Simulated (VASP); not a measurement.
# MoS2 (P-3m1) in VASP: a series of runs

The runs below take MoS2 through single point, with PBEsol+D3(BJ).

All numbers are computed with VASP 6.6.1; they aren't measurements. Logs are shortened: lines on timing, memory, paths and dates and some standing lists are left out, and cuts for length are marked.

### 1 The cell of the first run

It takes space group P-3m1 (No. 164, trigonal). The conventional cell has a = 3.080 Å, b = 3.080 Å, c = 18.591 Å, α = 90.00°, β = 90.00°, γ = 120.00°. Within 3.2 Å of Mo (site symmetry 3m) lie 6 S at 2.40 Å and 6 Mo at 3.08 Å. Within 3.2 Å of Mo (site symmetry -3m) lie 6 S at 2.40 Å and 6 Mo at 3.08 Å. Within 3.2 Å of S (site symmetry 3m) lie 3 Mo at 2.40 Å and 9 S at 3.08 to 3.13 Å. S (site symmetry 3m) has 3 Mo at 2.40 Å and 6 S at 3.08 Å within 3.2 Å. Within 3.2 Å of S (site symmetry 3m) lie 3 Mo at 2.40 Å and 9 S at 3.08 to 3.13 Å.

### 2 Single point, PBEsol+D3(BJ)

Input file INCAR:

```
SYSTEM = MoS2
PREC     = Accurate       ! precision mode
ENCUT    = 520            ! plane-wave cutoff, eV
EDIFF    = 1E-7           ! SCF threshold, eV
ISMEAR   = 0              ! smearing method
SIGMA    = 0.15           ! smearing width, eV
LREAL    = .FALSE.        ! projectors in reciprocal space
LASPH    = .TRUE.         ! aspherical terms in the spheres
NELM     = 100            ! most SCF steps
ALGO     = Normal         ! electronic algorithm
ISIF     = 2              ! what is computed and relaxed
LWAVE    = .FALSE.        ! write WAVECAR
LCHARG   = .FALSE.        ! write CHGCAR
GGA      = PS             ! functional
IVDW     = 12             ! dispersion correction
NBANDS   = 49             ! bands
```

Input file KPOINTS:

```
regular mesh
0
G
  14 14 3
  0 0 0
```

Input file POSCAR:

```
MoS2
1.0
   -1.5399048628     -2.6671934611      0.0000000000
    1.5399048628     -2.6671934611      0.0000000000
    0.0000000000      0.0000000000     18.5911508613
Mo S
3 6
Direct
    0.3333333333      0.3333333333      0.1558776786
    0.6666666667      0.6666666667      0.4676953993
    1.0000000000      1.0000000000      0.7795131200
    1.0000000000      1.0000000000      0.5542819744
    0.3333333333      0.3333333333      0.8660996951
    0.6666666667      0.6666666667      0.2424642537
    1.0000000000      1.0000000000      0.0692911035
    0.3333333333      0.3333333333      0.3811088242
    0.6666666667      0.6666666667      0.6929265449
```

Potentials or basis: VASP PAW PBE potentials, release 64 (Mo_sv, S).

The run is started by

```bash
$ cat potpaw_PBE.64/Mo_sv/POTCAR potpaw_PBE.64/S/POTCAR > POTCAR
$ mpirun -np 1 vasp_std > vasp.out
```

OUTCAR:

```text
SYSTEM = MoS2
   PREC = Accurate
   ENCUT = 520
   EDIFF = 1E-7
   ISMEAR = 0
   LREAL = .FALSE.
   LASPH = .TRUE.
   NELM = 100
   ISIF = 2
   GGA = PS
   IVDW = 12
 IVDW          = 12

 ion  position               nearest neighbor table
   1  0.333  0.333  0.156-   7 2.40   6 2.40   6 2.40   7 2.40   7 2.40   6 2.40
   2  0.667  0.667  0.468-   4 2.40   8 2.40   8 2.40   4 2.40   4 2.40   8 2.40
   3  0.000  0.000  0.780-   5 2.40   9 2.40   9 2.40   9 2.40   5 2.40   5 2.40
   4  0.000  0.000  0.554-   2 2.40   2 2.40   2 2.40
   5  0.333  0.333  0.866-   3 2.40   3 2.40   3 2.40
   6  0.667  0.667  0.242-   1 2.40   1 2.40   1 2.40
   7  0.000  0.000  0.069-   1 2.40   1 2.40   1 2.40
   8  0.333  0.333  0.381-   2 2.40   2 2.40   2 2.40
   9  0.667  0.667  0.693-   3 2.40   3 2.40   3 2.40

  LATTYP: Found a hexagonal cell.
 ALAT       =     3.0798097255
 C/A-ratio  =     6.0364608590

  Lattice vectors:

 A1 = (  -1.5399048628,   2.6671934611,   0.0000000000)
 A2 = (  -1.5399048628,  -2.6671934611,   0.0000000000)
 A3 = (   0.0000000000,   0.0000000000,  18.5911508613)

Analysis of symmetry for initial positions (statically):
=====================================================================
 Subroutine PRICEL returns:
 Original cell was already a primitive cell.

 Routine SETGRP: Setting up the symmetry group for a
 hexagonal supercell.

 Subroutine GETGRP returns: Found 12 space group operations
 (whereof  6 operations were pure point group operations)
 out of a pool of 24 trial point group operations.

The static configuration has the point symmetry C_3v.
 The point group associated with its full space group is D_3d.

Analysis of symmetry for dynamics (positions and initial velocities):
=====================================================================
 Subroutine PRICEL returns:
 Original cell was already a primitive cell.

 Routine SETGRP: Setting up the symmetry group for a
 hexagonal supercell.

 Subroutine GETGRP returns: Found 12 space group operations
 (whereof  6 operations were pure point group operations)
 out of a pool of 24 trial point group operations.

The dynamic configuration has the point symmetry C_3v.
 The point group associated with its full space group is D_3d.

 Subroutine INISYM returns: Found 12 space group operations
 (whereof  6 operations are pure point group operations),
 and found     1 'primitive' translations

----------------------------------------------------------------------------------------

                                     Primitive cell

  volume of cell :     152.7160

  direct lattice vectors                    reciprocal lattice vectors
    -1.539904863 -2.667193461  0.000000000    -0.324695384 -0.187462967  0.000000000
     1.539904863 -2.667193461  0.000000000     0.324695384 -0.187462967  0.000000000
     0.000000000  0.000000000 18.591150861     0.000000000  0.000000000  0.053789032

  length of vectors
     3.079809726  3.079809726 18.591150861     0.374925934  0.374925934  0.053789032

  position of ions in fractional coordinates (direct lattice)
     0.333333333  0.333333333  0.155877679
     0.666666667  0.666666667  0.467695399
     0.000000000  0.000000000  0.779513120
     0.000000000  0.000000000  0.554281974
     0.333333333  0.333333333  0.866099695
     0.666666667  0.666666667  0.242464254
     0.000000000  0.000000000  0.069291103
     0.333333333  0.333333333  0.381108824
     0.666666667  0.666666667  0.692926545

  ion indices of the primitive-cell ions
   primitive index   ion index
                 1           1
                 2           2
                 3           3
                 4           4
                 5           5
                 6           6
                 7           7
                 8           8
                 9           9

----------------------------------------------------------------------------------------

 KPOINTS: regular mesh

Automatic generation of k-mesh.
 Grid dimensions read from file:
 generate k-points for:   14   14    3

 Generating k-lattice:

  Cartesian coordinates                     Fractional coordinates (reciprocal lattice)
    -0.023192527 -0.013390212  0.000000000     0.071428571  0.000000000  0.000000000
     0.023192527 -0.013390212  0.000000000     0.000000000  0.071428571  0.000000000
     0.000000000  0.000000000  0.017929677     0.000000000  0.000000000  0.333333333

  Length of vectors
     0.026780424  0.026780424  0.017929677

  Shift w.r.t. Gamma in fractional coordinates (k-lattice)
     0.000000000  0.000000000  0.000000000

 Subroutine IBZKPT returns following result:
 ===========================================

 Found     64 irreducible k-points:

 Following reciprocal coordinates:
            Coordinates               Weight
  0.000000  0.000000  0.000000      1.000000
  0.071429  0.000000  0.000000      6.000000
  0.142857 -0.000000  0.000000      6.000000
  0.214286 -0.000000  0.000000      6.000000
  0.285714  0.000000  0.000000      6.000000
  0.357143 -0.000000  0.000000      6.000000
[... 16 lines left out ...]
 -0.428571  0.285714  0.000000      6.000000
 -0.357143  0.285714  0.000000      6.000000
 [... further k-points ...]
   k-points           NKPTS =     64   k-points in BZ     NKDIM =     64   number of bands    NBANDS=     49
   number of dos      NEDOS =    301   number of ions     NIONS =      9
   total plane-waves  NPLWV =  80640
   dimension x,y,z NGX =    24 NGY =   24 NGZ =  140
   dimension x,y,z NGXF=    48 NGYF=   48 NGZF=  280
   ions per type =               3   6
   NGX,Y,Z   is equivalent  to a cutoff of  12.96, 12.96, 12.52 a.u.
   NGXF,Y,Z  is equivalent  to a cutoff of  25.91, 25.91, 25.04 a.u.
 SYSTEM =  MoS2
   PREC   = accura    normal or accurate (medium, high low for compatibility)
   ISTART =      0    job   : 0-new  1-cont  2-samecut
   ICHARG =      2    charge: 1-file 2-atom 10-const
   ISPIN  =      1    spin polarized calculation?
   LNONCOLLINEAR =      F non collinear calculations
   LSORBIT =      F    spin-orbit coupling
   LASPH  =      T    aspherical Exc in radial PAW
   ENCUT  =  520.0 eV  38.22 Ry    6.18 a.u.   5.73  5.73 34.57*2*pi/ulx,y,z
   NELM   =    100;   NELMIN=  2; NELMDL= -5     # of ELM steps
   EDIFF  = 0.1E-06   stopping-criterion for ELM
   LREAL  =      F    real-space projection
   EDIFFG = 0.1E-05   stopping-criterion for IOM
   NSW    =      0    number of steps for IOM
   IBRION =     -1    ionic relax: 0-MD 1-quasi-New 2-CG
   NFREE  =      0    steps in history (QN), initial steepest desc. (CG)
   ISIF   =      2    stress and relaxation
   ISYM   =      2    0-nonsym 1-usesym 2-fastsym
   POTIM  = 0.5000    time-step for ionic-motion
   TEBEG  =    0.0;   TEEND  =   0.0 temperature during run
   PSTRESS=    0.0 pullay stress
   NELECT =      78.0000    total number of electrons
   NUPDOWN=      -1.0000    fix difference up-down
   EMIN   =  10.00;   EMAX   =-10.00  energy-range for DOS
   EFERMI =   0.00;   METHOD = LEGACY
   ISMEAR =     0;   SIGMA  =   0.15  broadening in eV -4-tet -1-fermi 0-gaus
   EFERMI_NEDOS =   21; number of points for ismear=-14 and -15
   IALGO  =     38    algorithm
   IMIX   =      4    mixing-type and parameters
     AMIX     =   0.40;   BMIX     =  1.00
     AMIX_MAG =   1.60;   BMIX_MAG =  1.00
  volume/ion in A,a.u.               =      16.97       114.51
  Fermi-wavevector in a.u.,A,eV,Ry     =   1.308614  2.472921 23.299567  1.712470
  Thomas-Fermi vector in A             =   2.439269
   LORBIT       =      0    0 simple, 1 ext, 2 COOP (PROOUT), +10 PAW based schemes
   GGA     = PS    functional components
   LHFCALC =     F    Hartree Fock is set to
   AEXX    =    0.0000 exact exchange contribution
   IVDW    =    12    specifies the selected vdW correction
   LEPSILON=     F    determine dielectric tensor
   LRPA    =     F    only Hartree local field effects (RPA)
 non-spin polarized calculation
 Gauss-broadening in eV      SIGMA  =   0.15
  energy-cutoff  :      520.00
  volume of cell :      152.72
 maximum number of plane-waves:      4140
   NGX = 11   NGY = 11   NGZ = 69

 number of electron      77.9999999 magnetization

 Free energy of the ion-electron system (eV)
  ---------------------------------------------------
  ext. energy  EPLUGINS =         0.00000000
  ---------------------------------------------------
  free energy    TOTEN  =       -67.81283868 eV

  energy without entropy =      -67.79243307  energy(sigma->0) =      -67.80263587

 E-fermi :   8.2072     XC(G=0): -11.2413

 val. band max:        8.1993767366   @ k =   0.2857   0.1429   0.3333
 cond. band min:       8.2279162004   @ k =  -0.3571   0.2857   0.3333
 fundamental gap:      0.0285394637
 Fermi energy:         8.2072281625

 k-point     1 :       0.0000    0.0000    0.0000
  band No.  band energies     occupation
      1     -53.3124      2.00000
      2     -53.3124      2.00000
      3     -53.2629      2.00000
      4     -27.4871      2.00000
      5     -27.4871      2.00000
      6     -27.4441      2.00000
[... 41 lines left out ...]
     48      11.6741      0.00000
     49      11.7383      0.00000

 k-point     2 :       0.0714    0.0000    0.0000
  band No.  band energies     occupation
      1     -53.3096      2.00000
      2     -53.3096      2.00000
      3     -53.2600      2.00000
      4     -27.4819      2.00000
      5     -27.4819      2.00000
      6     -27.4389      2.00000
[... 41 lines left out ...]
     48      11.4782      0.00000
     49      11.5050      0.00000

 k-point     3 :       0.1429   -0.0000    0.0000
  band No.  band energies     occupation
      1     -53.3015      2.00000
      2     -53.3015      2.00000
      3     -53.2520      2.00000
      4     -27.4672      2.00000
      5     -27.4672      2.00000
      6     -27.4243      2.00000
[... 1081 lines left out ...]
     48      11.3956      0.00000
     49      11.9644      0.00000

 k-point    24 :      -0.3571    0.2857    0.0000
  band No.  band energies     occupation
      1     -53.2475      2.00000
      2     -53.2474      2.00000
      3     -53.1979      2.00000
      4     -27.6444      2.00000
      5     -27.6444      2.00000
      6     -27.5937      2.00000
[... 41 lines left out ...]
     48      11.5662      0.00000
     49      11.8674      0.00000

 [... further k-points ...]

------------------------ aborting loop because EDIFF is reached ----------------------------------------

 Edisp (eV)   -3.49909

 E8    (eV) :    -2.1980

  FORCE on cell =-STRESS in cart. coord.  units (eV):
  Direction    XX          YY          ZZ          XY          YZ          ZX
  --------------------------------------------------------------------------------------
  -------------------------------------------------------------------------------------
  Total      -0.06853    -0.06853    -0.62197     0.00000    -0.00000     0.00000
  in kB      -0.71899    -0.71899    -6.52521     0.00000    -0.00000     0.00000
  external pressure =       -2.65 kB  Pullay stress =        0.00 kB

 VOLUME and BASIS-vectors are now :
 -----------------------------------------------------------------------------
  energy-cutoff  :      520.00
  volume of cell :      152.72
      direct lattice vectors                 reciprocal lattice vectors
    -1.539904863 -2.667193461  0.000000000    -0.324695384 -0.187462967  0.000000000
     1.539904863 -2.667193461  0.000000000     0.324695384 -0.187462967  0.000000000
     0.000000000  0.000000000 18.591150861     0.000000000  0.000000000  0.053789032

 POSITION                                       TOTAL-FORCE (eV/Angst)
 -----------------------------------------------------------------------------------
      0.00000     -1.77813      2.89795        -0.000000      0.000000     -0.096936
      0.00000     -3.55626      8.69500        -0.000000     -0.000000      0.000000
      0.00000      0.00000     14.49205         0.000000     -0.000000      0.096936
      0.00000      0.00000     10.30474         0.000000      0.000000      0.018973
      0.00000     -1.77813     16.10179        -0.000000     -0.000000      0.167706
      0.00000     -3.55626      4.50769        -0.000000      0.000000      0.078853
      0.00000      0.00000      1.28820         0.000000      0.000000     -0.167706
      0.00000     -1.77813      7.08525         0.000000     -0.000000     -0.018973
      0.00000     -3.55626     12.88230         0.000000     -0.000000     -0.078853
 -----------------------------------------------------------------------------------
    total drift:                                0.000000     -0.000000      0.000008

  FREE ENERGIE OF THE ION-ELECTRON SYSTEM (eV)
  ---------------------------------------------------
  free  energy   TOTEN  =       -71.3119265939 eV

  energy  without entropy=      -71.2915209774  energy(sigma->0) =      -71.30172379
```

Wall time 16 min (1 thread of Intel Xeon 8259CL, shared host); peak memory 0.5 GiB.

Results:

| Property | Result |
| --- | --- |
| Free energy | -71.3119 eV |
| Pressure | -0.3 GPa |
| Largest force | 0.168 eV/Å |
| Band gap on the k mesh | zero (bands 39 and 40 overlap by 0.46 eV) |
| Dispersion energy per atom | -0.389 eV |

Forces on the atoms (eV/Å):
```
Mo   0.000  0.000 -0.097
Mo   0.000  0.000  0.000
Mo   0.000  0.000  0.097
S    0.000  0.000  0.019
S    0.000  0.000  0.168
S    0.000  0.000  0.079
S    0.000  0.000 -0.168
S    0.000  0.000 -0.019
S    0.000  0.000 -0.079
```

Caveat: the PAW data sets were made with another functional, which shifts forces and pressure a little.

### 3 Single point, PBEsol+D3(BJ)

This run uses another cell than the first one, of 17.70 Å³/atom.

Input file INCAR:

```
ALGO = Normal
EDIFF = 1E-6
ENCUT = 520
GGA = PS
ISIF = 2
ISMEAR = 0
IVDW = 12
LASPH = True
LCHARG = False
LREAL = False
LWAVE = False
NBANDS = 49
NELM = 60
PREC = Accurate
SIGMA = 0.15
```

Input file KPOINTS:

```
k-points
0
Gamma
  14 14 3
```

Input file POSCAR:

```
MoS2
1.0
   -1.5399048628     -2.6671934611      0.0000000000
    1.5399048628     -2.6671934611      0.0000000000
    0.0000000000      0.0000000000     19.3911508613
Mo S
3 6
Direct
    0.3333333333      0.3333333333      0.1494467997
    0.6666666667      0.6666666667      0.4484001897
    1.0000000000      1.0000000000      0.7473535798
    1.0000000000      1.0000000000      0.5314145550
    0.3333333333      0.3333333333      0.8303679451
    0.6666666667      0.6666666667      0.2324611650
    1.0000000000      1.0000000000      0.0664324344
    0.3333333333      0.3333333333      0.3653858245
    0.6666666667      0.6666666667      0.6643392145
```

Potentials or basis: VASP PAW PBE potentials, release 64 (Mo_sv, S).

The run is started by

```bash
$ cat potpaw_PBE.64/Mo_sv/POTCAR potpaw_PBE.64/S/POTCAR > POTCAR
$ mpirun -np 1 vasp_std > vasp.out
```

Run time: 16 min. Hardware: 1 thread of Intel Xeon 8259CL, shared host; peak memory 0.51 GiB.

Results (log left out):

```yaml
Free_energy: -71.1931 eV
Pressure: -0.1 GPa
Largest_force: 0.124 eV/Å
Band_gap_on_the_k_mesh: zero (bands 39 and 40 overlap by 0.46 eV)
Dispersion_energy_per_atom: -0.377 eV
```

Forces in eV/Å, atoms in the order of the input:
```
Mo   0.000  0.000 -0.067
Mo   0.000  0.000  0.000
Mo   0.000  0.000  0.067
S    0.000  0.000  0.020
S    0.000  0.000  0.124
S    0.000  0.000  0.084
S    0.000  0.000 -0.124
S    0.000  0.000 -0.020
S    0.000  0.000 -0.084
```

Stress tensor (GPa, compression positive):
```
 0.03  0.00  0.00
 0.00  0.03  0.00
 0.00  0.00 -0.25
```

Levels at points of the mesh, in eV from the Fermi level:
```
           k point  band 37  band 38  band 39  band 40  band 41  band 42
(0.00, 0.00, 0.00)    -0.70    -0.52    -0.12     0.07     0.07     0.18
(0.50, 0.00, 0.00)    -1.57    -1.36    -1.15     1.62     1.62     1.67
```

Caveat: the PAW data sets were made with another functional, which shifts forces and pressure a little.

The gap in the log of VASP goes by the Fermi energy; the results here count the filled bands.